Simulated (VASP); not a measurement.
# PaRh3 (Pm-3m) in VASP: single point with LDA

Aim: the single point of PaRh3 with LDA.

Everything below comes from runs of VASP 6.6.1. Logs are shortened: lines on timing, memory, paths and dates and some standing lists are left out, and cuts for length are marked.

## Step 1: The cell of the first run

It takes space group Pm-3m (No. 221, cubic). Conventional cell: a = 4.072 Å, b = 4.072 Å, c = 4.072 Å, α = 90.00°, β = 90.00°, γ = 90.00°. Within 3.8 Å of Pa (site symmetry m-3m) lie 12 Rh at 2.88 Å. Within 3.8 Å of Rh (site symmetry 4/mmm) lie 4 Pa at 2.88 Å and 8 Rh at 2.88 Å.

## Step 2: Single point, LDA, collinear spin (16.88 Å³/atom)

Input file INCAR:

```
SYSTEM = PaRh3
ALGO = Normal ; EDIFF = 1E-7
ENCUT = 520 ; ISIF = 2
ISMEAR = 0 ; ISPIN = 2
LASPH = .True. ; LCHARG = .False.
LMAXMIX = 6 ; LORBIT = 11
LREAL = .False. ; LWAVE = .False.
MAGMOM = 0.05 0 0 0 ; NBANDS = 41
NELM = 150 ; PREC = Accurate
SIGMA = 0.05
```

Input file KPOINTS:

```
k-points
0
Gamma
  8 8 8
  0 0 0
```

Input file POSCAR:

```
PaRh3
1.0
    4.0716867926      0.0000000000      0.0000000000
    0.0000000000      4.0716867926      0.0000000000
    0.0000000000      0.0000000000      4.0716867926
Pa Rh
1 3
Direct
    0.0000000000      0.0000000000      0.0000000000
    0.0000000000      0.5000000000      0.5000000000
    0.5000000000      0.5000000000      0.0000000000
    0.5000000000      0.0000000000      0.5000000000
```

Potentials or basis: VASP PAW LDA potentials, release 64 (Pa, Rh_pv).

Launch:

```
> cat potpaw_LDA.64/Pa/POTCAR potpaw_LDA.64/Rh_pv/POTCAR > POTCAR
> mpirun -np 1 vasp_std > vasp.out
```

OUTCAR:

```text
SYSTEM = PaRh3
   EDIFF = 1E-7
   ENCUT = 520
   ISIF = 2
   ISMEAR = 0
   ISPIN = 2
   LASPH = .True.
   LORBIT = 11
   LREAL = .False.
   NELM = 150
   PREC = Accurate

 ion  position               nearest neighbor table
   1  0.000  0.000  0.000-   2 2.88   3 2.88   4 2.88   2 2.88   4 2.88   2 2.88   3 2.88   2 2.88
                             3 2.88   4 2.88   4 2.88   3 2.88
   2  0.000  0.500  0.500-   1 2.88   3 2.88   4 2.88   1 2.88   3 2.88   1 2.88   4 2.88   1 2.88
                             3 2.88   4 2.88   3 2.88   4 2.88
   3  0.500  0.500  0.000-   1 2.88   2 2.88   4 2.88   2 2.88   4 2.88   1 2.88   4 2.88   4 2.88
                             1 2.88   2 2.88   2 2.88   1 2.88
   4  0.500  0.000  0.500-   1 2.88   2 2.88   3 2.88   1 2.88   3 2.88   2 2.88   3 2.88   3 2.88
                             1 2.88   2 2.88   1 2.88   2 2.88

  LATTYP: Found a simple cubic cell.
 ALAT       =     4.0716867926

  Lattice vectors:

 A1 = (   4.0716867926,   0.0000000000,   0.0000000000)
 A2 = (   0.0000000000,   4.0716867926,   0.0000000000)
 A3 = (   0.0000000000,   0.0000000000,   4.0716867926)

Analysis of symmetry for initial positions (statically):
=====================================================================
 Subroutine PRICEL returns:
 Original cell was already a primitive cell.

 Routine SETGRP: Setting up the symmetry group for a
 simple cubic supercell.

 Subroutine GETGRP returns: Found 48 space group operations
 (whereof 48 operations were pure point group operations)
 out of a pool of 48 trial point group operations.

The static configuration has the point symmetry O_h .

Analysis of symmetry for dynamics (positions and initial velocities):
=====================================================================
 Subroutine PRICEL returns:
 Original cell was already a primitive cell.

 Routine SETGRP: Setting up the symmetry group for a
 simple cubic supercell.

 Subroutine GETGRP returns: Found 48 space group operations
 (whereof 48 operations were pure point group operations)
 out of a pool of 48 trial point group operations.

The dynamic configuration has the point symmetry O_h .

Analysis of structural, dynamic, and magnetic symmetry:
=====================================================================
 Subroutine PRICEL returns:
 Original cell was already a primitive cell.

 Routine SETGRP: Setting up the symmetry group for a
 simple cubic supercell.

 Subroutine GETGRP returns: Found 48 space group operations
 (whereof 48 operations were pure point group operations)
 out of a pool of 48 trial point group operations.

The overall configuration has the point symmetry O_h .

 Subroutine INISYM returns: Found 48 space group operations
 (whereof 48 operations are pure point group operations),
 and found     1 'primitive' translations

----------------------------------------------------------------------------------------

                                     Primitive cell

  volume of cell :      67.5030

  direct lattice vectors                    reciprocal lattice vectors
     4.071686793  0.000000000  0.000000000     0.245598459  0.000000000  0.000000000
     0.000000000  4.071686793  0.000000000     0.000000000  0.245598459  0.000000000
     0.000000000  0.000000000  4.071686793     0.000000000  0.000000000  0.245598459

  length of vectors
     4.071686793  4.071686793  4.071686793     0.245598459  0.245598459  0.245598459

  position of ions in fractional coordinates (direct lattice)
     0.000000000  0.000000000  0.000000000
     0.000000000  0.500000000  0.500000000
     0.500000000  0.500000000  0.000000000
     0.500000000  0.000000000  0.500000000

  ion indices of the primitive-cell ions
   primitive index   ion index
                 1           1
                 2           2
                 3           3
                 4           4

----------------------------------------------------------------------------------------

 KPOINTS: k-points

Automatic generation of k-mesh.
 Grid dimensions read from file:
 generate k-points for:    8    8    8

 Generating k-lattice:

  Cartesian coordinates                     Fractional coordinates (reciprocal lattice)
     0.030699807  0.000000000  0.000000000     0.125000000  0.000000000  0.000000000
     0.000000000  0.030699807  0.000000000     0.000000000  0.125000000  0.000000000
     0.000000000  0.000000000  0.030699807     0.000000000  0.000000000  0.125000000

  Length of vectors
     0.030699807  0.030699807  0.030699807

  Shift w.r.t. Gamma in fractional coordinates (k-lattice)
     0.000000000  0.000000000  0.000000000

 Subroutine IBZKPT returns following result:
 ===========================================

 Found     35 irreducible k-points:

 Following reciprocal coordinates:
            Coordinates               Weight
  0.000000  0.000000  0.000000      1.000000
  0.125000  0.000000  0.000000      6.000000
  0.250000  0.000000  0.000000      6.000000
  0.375000  0.000000  0.000000      6.000000
  0.500000  0.000000  0.000000      3.000000
  0.125000  0.125000  0.000000     12.000000
[... 16 lines left out ...]
  0.375000  0.375000  0.125000     24.000000
  0.500000  0.375000  0.125000     24.000000
 [... further k-points ...]
   k-points           NKPTS =     35   k-points in BZ     NKDIM =     35   number of bands    NBANDS=     41
   number of dos      NEDOS =    301   number of ions     NIONS =      4
   total plane-waves  NPLWV =  27000
   dimension x,y,z NGX =    30 NGY =   30 NGZ =   30
   dimension x,y,z NGXF=    60 NGYF=   60 NGZF=   60
   ions per type =               1   3
   NGX,Y,Z   is equivalent  to a cutoff of  12.25, 12.25, 12.25 a.u.
   NGXF,Y,Z  is equivalent  to a cutoff of  24.50, 24.50, 24.50 a.u.
 SYSTEM =  PaRh3
   PREC   = accura    normal or accurate (medium, high low for compatibility)
   ISTART =      0    job   : 0-new  1-cont  2-samecut
   ICHARG =      2    charge: 1-file 2-atom 10-const
   ISPIN  =      2    spin polarized calculation?
   LNONCOLLINEAR =      F non collinear calculations
   LSORBIT =      F    spin-orbit coupling
   LASPH  =      T    aspherical Exc in radial PAW
   ENCUT  =  520.0 eV  38.22 Ry    6.18 a.u.   7.57  7.57  7.57*2*pi/ulx,y,z
   NELM   =    150;   NELMIN=  2; NELMDL= -5     # of ELM steps
   EDIFF  = 0.1E-06   stopping-criterion for ELM
   LREAL  =      F    real-space projection
   EDIFFG = 0.1E-05   stopping-criterion for IOM
   NSW    =      0    number of steps for IOM
   IBRION =     -1    ionic relax: 0-MD 1-quasi-New 2-CG
   NFREE  =      0    steps in history (QN), initial steepest desc. (CG)
   ISIF   =      2    stress and relaxation
   ISYM   =      2    0-nonsym 1-usesym 2-fastsym
   POTIM  = 0.5000    time-step for ionic-motion
   TEBEG  =    0.0;   TEEND  =   0.0 temperature during run
   PSTRESS=    0.0 pullay stress
   NELECT =      58.0000    total number of electrons
   NUPDOWN=      -1.0000    fix difference up-down
   EMIN   =  10.00;   EMAX   =-10.00  energy-range for DOS
[... 5 lines left out ...]
     AMIX     =   0.40;   BMIX     =  1.00
     AMIX_MAG =   1.60;   BMIX_MAG =  1.00
  volume/ion in A,a.u.               =      16.88       113.88
  Fermi-wavevector in a.u.,A,eV,Ry     =   1.556359  2.941092 32.956760  2.422254
  Thomas-Fermi vector in A             =   2.660166
   LORBIT       =     11    0 simple, 1 ext, 2 COOP (PROOUT), +10 PAW based schemes
   GGA     = CA    functional components
   LHFCALC =     F    Hartree Fock is set to
   AEXX    =    0.0000 exact exchange contribution
   IVDW    =     0    specifies the selected vdW correction
   LEPSILON=     F    determine dielectric tensor
   LRPA    =     F    only Hartree local field effects (RPA)
 spin polarized calculation
 Gauss-broadening in eV      SIGMA  =   0.05
  energy-cutoff  :      520.00
  volume of cell :       67.50
 maximum number of plane-waves:      1856
   NGX = 15   NGY = 15   NGZ = 15

 number of electron      58.0000050 magnetization       0.0000299

 number of electron      58.0000050 magnetization      -0.0000064

 Free energy of the ion-electron system (eV)
  ---------------------------------------------------
  ext. energy  EPLUGINS =         0.00000000
  ---------------------------------------------------
  free energy    TOTEN  =       -39.87764018 eV

  energy without entropy =      -39.87205980  energy(sigma->0) =      -39.87484999

 E-fermi :  11.4287     XC(G=0): -13.4469

 val. band max:       11.4067943467   @ k =   0.5000   0.3750   0.2500
 cond. band min:      11.4361271400   @ k =   0.3750   0.2500   0.1250
 fundamental gap:      0.0293327933
 Fermi energy:        11.4286637950

 spin component 1

 k-point     1 :       0.0000    0.0000    0.0000
  band No.  band energies     occupation
      1     -34.6502      1.00000
      2     -34.6502      1.00000
      3     -34.6502      1.00000
      4     -34.5383      1.00000
      5     -34.5383      1.00000
      6     -34.5383      1.00000
[... 33 lines left out ...]
     40      16.6409      0.00000
     41      16.6409      0.00000

 k-point     2 :       0.1250    0.0000    0.0000
  band No.  band energies     occupation
      1     -34.6449      1.00000
      2     -34.6449      1.00000
      3     -34.6447      1.00000
      4     -34.5399      1.00000
      5     -34.5399      1.00000
      6     -34.5387      1.00000
[... 33 lines left out ...]
     40      16.2921      0.00000
     41      16.9856      0.00000

 k-point     3 :       0.2500    0.0000    0.0000
  band No.  band energies     occupation
      1     -34.6306      1.00000
      2     -34.6306      1.00000
      3     -34.6296      1.00000
      4     -34.5450      1.00000
      5     -34.5450      1.00000
      6     -34.5399      1.00000
[... 875 lines left out ...]
      2     -34.6161      1.00000
      3     -34.6019      1.00000
      4     -34.5371      1.00000
      5     -34.5225      1.00000
      6     -34.5194      1.00000
[... 33 lines left out ...]
     40      14.8126      0.00000
     41      15.0299      0.00000

 k-point    24 :       0.5000    0.3750    0.1250
  band No.  band energies     occupation
      1     -34.6799      1.00000
      2     -34.6108      1.00000
      3     -34.6050      1.00000
      4     -34.5392      1.00000
      5     -34.5258      1.00000
      6     -34.5184      1.00000
[... 33 lines left out ...]
     40      14.9708      0.00000
     41      14.9709      0.00000

 [... further k-points ...]

 spin component 2

 k-point     1 :       0.0000    0.0000    0.0000
  band No.  band energies     occupation
      1     -34.6502      1.00000
      2     -34.6502      1.00000
      3     -34.6502      1.00000
      4     -34.5382      1.00000
      5     -34.5382      1.00000
      6     -34.5382      1.00000
[... 33 lines left out ...]
     40      16.6409      0.00000
     41      16.6409      0.00000

 k-point     2 :       0.1250    0.0000    0.0000
  band No.  band energies     occupation
      1     -34.6449      1.00000
      2     -34.6449      1.00000
      3     -34.6447      1.00000
      4     -34.5398      1.00000
      5     -34.5398      1.00000
      6     -34.5387      1.00000
[... 33 lines left out ...]
     40      16.2921      0.00000
     41      16.9856      0.00000

 k-point     3 :       0.2500    0.0000    0.0000
  band No.  band energies     occupation
      1     -34.6306      1.00000
      2     -34.6306      1.00000
      3     -34.6296      1.00000
      4     -34.5450      1.00000
      5     -34.5450      1.00000
      6     -34.5399      1.00000
[... 875 lines left out ...]
      2     -34.6161      1.00000
      3     -34.6019      1.00000
      4     -34.5371      1.00000
      5     -34.5225      1.00000
      6     -34.5194      1.00000
[... 33 lines left out ...]
     40      14.8126      0.00000
     41      15.0300      0.00000

 k-point    24 :       0.5000    0.3750    0.1250
  band No.  band energies     occupation
      1     -34.6799      1.00000
      2     -34.6108      1.00000
      3     -34.6050      1.00000
      4     -34.5392      1.00000
      5     -34.5258      1.00000
      6     -34.5184      1.00000
[... 33 lines left out ...]
     40      14.9709      0.00000
     41      14.9709      0.00000

 [... further k-points ...]

------------------------ aborting loop because EDIFF is reached ----------------------------------------

  FORCE on cell =-STRESS in cart. coord.  units (eV):
  Direction    XX          YY          ZZ          XY          YZ          ZX
  --------------------------------------------------------------------------------------
  -------------------------------------------------------------------------------------
  Total       -6.2666892     -6.2666892     -6.2666892      0.0000000      0.0000000      0.0000000
  in kB     -148.7392715   -148.7392715   -148.7392715      0.0000000      0.0000000      0.0000000
  external PRESSURE =    -148.7392715 kB  Pullay stress =       0.0000000 kB

 VOLUME and BASIS-vectors are now :
 -----------------------------------------------------------------------------
  energy-cutoff  :      520.00
  volume of cell :       67.50
      direct lattice vectors                 reciprocal lattice vectors
     4.071686793  0.000000000  0.000000000     0.245598459  0.000000000  0.000000000
     0.000000000  4.071686793  0.000000000     0.000000000  0.245598459  0.000000000
     0.000000000  0.000000000  4.071686793     0.000000000  0.000000000  0.245598459

 POSITION                                       TOTAL-FORCE (eV/Angst)
 -----------------------------------------------------------------------------------
      0.00000      0.00000      0.00000         0.000000      0.000000      0.000000
      0.00000      2.03584      2.03584         0.000000      0.000000      0.000000
      2.03584      2.03584      0.00000         0.000000      0.000000      0.000000
      2.03584      0.00000      2.03584         0.000000      0.000000      0.000000
 -----------------------------------------------------------------------------------
    total drift:                                0.000000      0.000000     -0.000000

  FREE ENERGIE OF THE ION-ELECTRON SYSTEM (eV)
  ---------------------------------------------------
  free  energy   TOTEN  =       -39.8776401834 eV

  energy  without entropy=      -39.8720597980  energy(sigma->0) =      -39.87484999

 total charge

# of ion       s       p       d       f       tot
--------------------------------------------------
    1        2.248   5.921   1.445   1.363  10.977
    2        0.407   6.229   7.193   0.000  13.829
    3        0.407   6.229   7.193   0.000  13.829
    4        0.407   6.229   7.193   0.000  13.829
--------------------------------------------------
tot          3.469  24.608  23.024   1.363  52.464

 magnetization (x)

# of ion       s       p       d       f       tot
--------------------------------------------------
    1        0.000   0.000   0.000   0.000   0.000
    2        0.000   0.000  -0.000   0.000  -0.000
    3        0.000   0.000  -0.000   0.000  -0.000
    4        0.000   0.000  -0.000   0.000  -0.000
--------------------------------------------------
tot          0.000   0.000  -0.000   0.000   0.000
```

It took 3.2 min on 1 thread of Intel Xeon Platinum 8559C (Emerald Rapids), shared host; peak memory 0.27 GiB.

What came out:

* Free energy: -39.8776 eV
* Pressure: -14.9 GPa
* Band gap on the k mesh: zero (filled and empty bands overlap)
* Net moment: 0.00 μB per cell
* Valence electrons inside the program's atomic spheres: Pa 10.98; Rh 13.83

Caveat: the cell stands under tension; spin-orbit coupling is left out, which moves the levels of the heavy elements.

The gap in the log of VASP goes by the Fermi energy; the results here count the filled bands.